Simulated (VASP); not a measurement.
A run of VASP 6.6.1 is set up as follows.

Contents of INCAR:

```
ALGO     = Normal         # electronic algorithm
EDIFF    = 1E-6           # SCF threshold, eV
ENCUT    = 500            # plane-wave cutoff, eV
GGA      = PS             # functional
GGA_COMPAT= F            
ISIF     = 2              # what is computed and relaxed
ISMEAR   = 0              # smearing method
LASPH    = T              # aspherical terms in the spheres
LCHARG   = T              # write CHGCAR
LELF     = T              # ELF
LREAL    = F              # projectors in reciprocal space
LVHAR    = T            
LWAVE    = F              # write WAVECAR
NBANDS   = 19             # bands
NELM     = 120            # most SCF steps
PREC     = Accurate       # precision mode
SIGMA    = 0.1            # smearing width, eV
```

KPOINTS

```
k-points
0
Gamma
  12 12 7
```

File POSCAR:

```
Zr
1.0
    3.3151761857      0.0000000000      0.0000000000
   -1.6575880928      2.8710267948      0.0000000000
    0.0000000000      0.0000000000      4.8745576714
Zr
2
Direct
    0.3333333333      0.6666666667      0.2500000000
    0.6666666667      0.3333333333      0.7500000000
```

Potentials or basis: VASP PAW PBE potentials, release 64 (Zr_sv).

Run with:

```bash
$ cat potpaw_PBE.64/Zr_sv/POTCAR > POTCAR
$ mpirun -np 1 vasp_std > vasp.out
```

Q: Estimate the pressure.

A: -2.4 GPa.

Q: Estimate the band gap on the k mesh.

A: Zero (bands 12 and 13 overlap by 1.18 eV).

Stress tensor (GPa, compression positive):
```
-4.82  0.00  0.00
 0.00 -4.82  0.00
 0.00  0.00  2.52
```

Caveat: the stress differs along the axes, from -5 to 3 GPa; the PAW data sets were made with another functional, which shifts forces and pressure a little.

Run time: the PBEsol single point behind this (2 atoms in its input) needed 29 s of wall time on one MPI rank of Intel Xeon 8481C. The host was shared with other jobs.
